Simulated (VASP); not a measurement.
# TlS (Pm-3m) in VASP: a series of runs

TlS is run at these levels: LDA; tasks: relaxation of cell and atoms.

All numbers are computed with VASP 6.6.1; they aren't measurements. Logs are shortened: lines on timing, memory, paths and dates and some standing lists are left out, and cuts for length are marked.

## (1) The cell of the first run

It takes space group Pm-3m (No. 221, cubic). The conventional cell has a = 3.596 Å, b = 3.596 Å, c = 3.596 Å, α = 90.00°, β = 90.00°, γ = 90.00°. Within 4.1 Å of Tl (site symmetry m-3m) lie 8 S at 3.11 Å and 6 Tl at 3.60 Å. S (site symmetry m-3m) has 8 Tl at 3.11 Å and 6 S at 3.60 Å within 4.1 Å.

## (2) Relaxation of cell and atoms, LDA, target pressure 10 GPa, at which the enthalpy is minimised

Contents of INCAR:

```
PREC     = Accurate       # precision mode
ENCUT    = 600            # plane-wave cutoff, eV
EDIFF    = 1E-7           # SCF threshold, eV
ISMEAR   = 1              # smearing method
SIGMA    = 0.1            # smearing width, eV
LREAL    = False          # projectors in reciprocal space
LASPH    = True           # aspherical terms in the spheres
NELM     = 60             # most SCF steps
ALGO     = Normal         # electronic algorithm
ISIF     = 3              # what is computed and relaxed
LWAVE    = False          # write WAVECAR
LCHARG   = False          # write CHGCAR
IBRION   = 2              # ionic algorithm
NSW      = 80             # ionic steps
EDIFFG   = -0.001         # ionic threshold
PSTRESS  = 100.0
```

Contents of KPOINTS:

```
Automatic mesh
0
Gamma
  8 8 8
```

Contents of POSCAR:

```
TlS
1.0
    3.5956350000      0.0000000000      0.0000000000
    0.0000000000      3.5956350000      0.0000000000
    0.0000000000      0.0000000000      3.5956350000
Tl S
1 1
Direct
    0.5000000000      0.5000000000      0.5000000000
    0.0000000000      0.0000000000      0.0000000000
```

Potentials or basis: VASP PAW LDA potentials, release 64 (Tl_d, S).

Command:

```bash
cat potpaw_LDA.64/Tl_d/POTCAR potpaw_LDA.64/S/POTCAR > POTCAR
mpirun -np 1 vasp_std > vasp.out
```

OUTCAR:

```text
PREC = Accurate
   ENCUT = 600
   EDIFF = 1E-7
   ISMEAR = 1
   LREAL = False
   LASPH = True
   NELM = 60
   ISIF = 3
   IBRION = 2
   NSW = 80
   EDIFFG = -0.001
   PSTRESS = 100.0

 ion  position               nearest neighbor table
   1  0.500  0.500  0.500-   2 3.11   2 3.11   2 3.11   2 3.11   2 3.11   2 3.11   2 3.11   2 3.11

   2  0.000  0.000  0.000-   1 3.11   1 3.11   1 3.11   1 3.11   1 3.11   1 3.11   1 3.11   1 3.11

  LATTYP: Found a simple cubic cell.
 ALAT       =     3.5956350000

  Lattice vectors:

 A1 = (   3.5956350000,   0.0000000000,   0.0000000000)
 A2 = (   0.0000000000,   3.5956350000,   0.0000000000)
 A3 = (   0.0000000000,   0.0000000000,   3.5956350000)

Analysis of symmetry for initial positions (statically):
=====================================================================
 Subroutine PRICEL returns:
 Original cell was already a primitive cell.

 Routine SETGRP: Setting up the symmetry group for a
 simple cubic supercell.

 Subroutine GETGRP returns: Found 48 space group operations
 (whereof 48 operations were pure point group operations)
 out of a pool of 48 trial point group operations.

The static configuration has the point symmetry O_h .

Analysis of symmetry for dynamics (positions and initial velocities):
=====================================================================
 Subroutine PRICEL returns:
 Original cell was already a primitive cell.

 Routine SETGRP: Setting up the symmetry group for a
 simple cubic supercell.

 Subroutine GETGRP returns: Found 48 space group operations
 (whereof 48 operations were pure point group operations)
 out of a pool of 48 trial point group operations.

The dynamic configuration has the point symmetry O_h .

 Subroutine INISYM returns: Found 48 space group operations
 (whereof 48 operations are pure point group operations),
 and found     1 'primitive' translations

----------------------------------------------------------------------------------------

                                     Primitive cell

  volume of cell :      46.4865

  direct lattice vectors                    reciprocal lattice vectors
     3.595635000  0.000000000  0.000000000     0.278114992  0.000000000  0.000000000
     0.000000000  3.595635000  0.000000000     0.000000000  0.278114992  0.000000000
     0.000000000  0.000000000  3.595635000     0.000000000  0.000000000  0.278114992

  length of vectors
     3.595635000  3.595635000  3.595635000     0.278114992  0.278114992  0.278114992

[... 101 lines left out ...]
  volume/ion in A,a.u.               =      23.24       156.85
  Fermi-wavevector in a.u.,A,eV,Ry     =   1.214928  2.295880 20.082870  1.476049
  Thomas-Fermi vector in A             =   2.350331
   LORBIT       =      0    0 simple, 1 ext, 2 COOP (PROOUT), +10 PAW based schemes
   GGA     = CA    functional components
   LHFCALC =     F    Hartree Fock is set to
   AEXX    =    0.0000 exact exchange contribution
   IVDW    =     0    specifies the selected vdW correction
   LEPSILON=     F    determine dielectric tensor
   LRPA    =     F    only Hartree local field effects (RPA)
 conjugate gradient relaxation of ions
 non-spin polarized calculation
 Methfessel and Paxton  Order N= 1 SIGMA  =   0.10
  energy-cutoff  :      600.00
  volume of cell :       46.49
 maximum number of plane-waves:      1596
 NGX is ok and might be reduce to    30

--------------------------------------- Ionic step        1  -------------------------------------------

 number of electron      19.0000004 magnetization

 Free energy of the ion-electron system (eV)
  ---------------------------------------------------
  ext. energy  EPLUGINS =         0.00000000
  ---------------------------------------------------
  free energy    TOTEN  =        -7.56334973 eV

  energy without entropy =       -7.55752425  energy(sigma->0) =       -7.56140790

------------------------ aborting loop because EDIFF is reached ----------------------------------------

  FORCE on cell =-STRESS in cart. coord.  units (eV):
  Direction    XX          YY          ZZ          XY          YZ          ZX
  --------------------------------------------------------------------------------------
  -------------------------------------------------------------------------------------
  Total       -1.4103870     -1.4103870     -1.4103870      0.0000000      0.0000000     -0.0000000
  in kB      -48.6096040    -48.6096040    -48.6096040      0.0000000      0.0000000     -0.0000000
  external PRESSURE =    -148.6096040 kB  Pullay stress =     100.0000000 kB
[... 177 lines left out ...]
--------------------------------------- Ionic step        6  -------------------------------------------

 number of electron      18.9999999 magnetization

 Free energy of the ion-electron system (eV)
  ---------------------------------------------------
  ext. energy  EPLUGINS =         0.00000000
  ---------------------------------------------------
  free energy    TOTEN  =        -7.51342341 eV

  energy without entropy =       -7.51421329  energy(sigma->0) =       -7.51368670

 E-fermi :   8.0012     XC(G=0): -11.6377

 val. band max:        7.9210651975   @ k =   0.5000   0.0000   0.0000
 cond. band min:       8.0018668754   @ k =   0.1250   0.1250   0.0000
 fundamental gap:      0.0808016779
 Fermi energy:         8.0012270308

 k-point     1 :       0.0000    0.0000    0.0000
  band No.  band energies     occupation
      1      -6.3350      2.00000
      2      -3.4258      2.00000
      3      -3.4258      2.00000
      4      -2.6861      2.00000
      5      -2.6861      2.00000
      6      -2.6861      2.00000
      7       4.2967      2.00000
      8       6.3312      2.00000
      9       6.3312      2.00000
     10       6.3312      2.00000
     11      14.4316      0.00000
     12      14.4316      0.00000
     13      18.7059      0.00000
[... 354 lines left out ...]
  band No.  band energies     occupation
      1      -4.8375      2.00000
      2      -3.0885      2.00000
      3      -3.0178      2.00000
      4      -2.9483      2.00000
      5      -2.5250      2.00000
      6      -1.8070      2.00000
      7       1.8470      2.00000
      8       3.5772      2.00000
      9       5.3327      2.00000
     10       7.3722      2.00000
     11      13.0260      0.00000
     12      13.3106      0.00000
     13      16.5723      0.00000

 [... further k-points ...]

------------------------ aborting loop because EDIFF is reached ----------------------------------------

  FORCE on cell =-STRESS in cart. coord.  units (eV):
  Direction    XX          YY          ZZ          XY          YZ          ZX
  --------------------------------------------------------------------------------------
  -------------------------------------------------------------------------------------
  Total        2.3455652      2.3455652      2.3455652      0.0000000      0.0000000     -0.0000000
  in kB       99.9574600     99.9574600     99.9574600      0.0000000      0.0000000     -0.0000000
  external PRESSURE =      -0.0425400 kB  Pullay stress =     100.0000000 kB
[... 21 lines left out ...]
  energy  without entropy=       -7.5142132937  energy(sigma->0) =       -7.51368670

  enthalpy is  TOTEN    =        -5.1668599384 eV   P V=        2.3465634689

 reached required accuracy - stopping structural energy minimisation
```

Wall time 88 s (1 thread of Intel Xeon 8481C, shared host); peak memory 0.18 GiB.

What came out:

* Free energy: -7.5134 eV
* Relaxed volume: 18.80 Å³/atom
* Relaxed cell: a = 3.350 Å, b = 3.350 Å, c = 3.350 Å, α = 90.00°, β = 90.00°, γ = 90.00°
* Space group after relaxing (to 0.1 Å): Pm-3m (No. 221)
* Energy change on relaxing (the run minimises the enthalpy): +25.0 meV/atom
* Ionic steps: 6
* Pressure after relaxing: 10.0 GPa
* Band gap on the k mesh: zero (an odd number of electrons rules out a gap without spin polarisation)

Step by step:
```csv
step,energy change (eV),largest force (eV/Å),pressure (GPa),volume (Å³)
1,0.0000,0.0000,-4.86,46.49
2,0.5111,0.0000,27.08,33.44
3,0.0454,0.0000,9.78,37.67
4,0.0557,0.0000,10.28,37.50
5,0.0455,0.0000,9.79,37.67
6,0.0499,0.0000,10.00,37.60
```

Final structure:
```xyz
2
Lattice="3.3500 0.0000 0.0000 0.0000 3.3500 0.0000 0.0000 0.0000 3.3500" Properties=species:S:1:pos:R:3 pbc="T T T"
Tl    1.6750    1.6750    1.6750
S     0.0000    0.0000    0.0000
```

Caveat: the cell is relaxed towards a set pressure, so the run minimises the enthalpy, not the energy; the volume moved by over 15 % at a fixed basis, so the end points are rough; the highest band is partly filled, so the run has too few bands; spin-orbit coupling is left out, which moves the levels of the heavy elements; an odd number of electrons without spin polarisation forces a metal; a magnetic or distorted state may lie lower.

## (3) Relaxation of cell and atoms, LDA, target pressure 20 GPa, at which the enthalpy is minimised

Contents of INCAR:

```
SYSTEM = TlS
  ALGO = Normal
  EDIFF = 1E-7
  EDIFFG = -0.001
  ENCUT = 600
  GGA = CA
  IBRION = 2
  ISIF = 3
  ISMEAR = 1
  LASPH = .True.
  LCHARG = .False.
  LREAL = .False.
  LWAVE = .False.
  NELM = 80
  NSW = 80
  PREC = Accurate
  PSTRESS = 200.0
  SIGMA = 0.1
```

Contents of KPOINTS:

```
k-points
0
Gamma
  8 8 8
  0 0 0
```

POSCAR is that of step 2.

Potentials or basis: VASP PAW LDA potentials, release 64 (Tl_d, S).

Command:

```bash
cat potpaw_LDA.64/Tl_d/POTCAR potpaw_LDA.64/S/POTCAR > POTCAR
mpirun -np 1 vasp_std > vasp.out
```

Wall time 90 s (1 thread of Intel Xeon 8481C, shared host); peak memory 0.18 GiB.

The run converged. Its results:

- Free energy: -7.2654 eV
- Relaxed volume: 17.45 Å³/atom
- Relaxed cell: a = 3.268 Å, b = 3.268 Å, c = 3.268 Å, α = 90.00°, β = 90.00°, γ = 90.00°
- Space group after relaxing (to 0.1 Å): Pm-3m (No. 221)
- Energy change on relaxing (the run minimises the enthalpy): +149.0 meV/atom
- Ionic steps: 7
- Pressure after relaxing: 20.0 GPa
- Band gap on the k mesh: zero (an odd number of electrons rules out a gap without spin polarisation)

The path:
```
step  energy change (eV)  largest force (eV/Å)  pressure (GPa)  volume (Å³)
   1              0.0000                0.0000           -4.86        46.49
   2              3.0961                0.0000          101.67        26.20
   3              0.2319                0.0000           17.67        35.46
   4              0.2756                0.0000           19.23        35.08
   5              0.3010                0.0000           20.09        34.88
   6              0.2954                0.0000           19.92        34.92
   7              0.2980                0.0000           20.00        34.90
```

Final structure:
```yaml
crystal:
  lattice:
    - [3.26796, 0.00000, 0.00000]
    - [0.00000, 3.26796, 0.00000]
    - [0.00000, 0.00000, 3.26796]
  atoms:
    - { symbol: Tl, position: [0.50000, 0.50000, 0.50000] }
    - { symbol: S, position: [0.00000, 0.00000, 0.00000] }
```

Levels at points of the mesh, in eV from the Fermi level:
| k point | band 8 | band 9 | band 10 | band 11 | band 12 | band 13 |
| --- | --- | --- | --- | --- | --- | --- |
| (0.00, 0.00, 0.00) | -1.98 | -1.98 | -1.98 | 6.26 | 6.26 | 11.35 |
| (0.50, 0.00, 0.00) | -0.15 | -0.15 | 2.36 | 2.67 | 6.01 | 6.01 |
| (0.50, 0.50, 0.00) | -5.89 | -4.62 | -0.31 | 6.90 | 6.90 | 8.62 |
| (0.50, 0.50, 0.50) | -2.48 | -2.48 | -1.54 | 0.01 | 0.01 | 0.01 |

Caveat: the cell is relaxed towards a set pressure, so the run minimises the enthalpy, not the energy; the volume moved by over 15 % at a fixed basis, so the end points are rough; the highest band is partly filled, so the run has too few bands; spin-orbit coupling is left out, which moves the levels of the heavy elements; an odd number of electrons without spin polarisation forces a metal; a magnetic or distorted state may lie lower.

The gap in the log of VASP goes by the Fermi energy; the results here count the filled bands.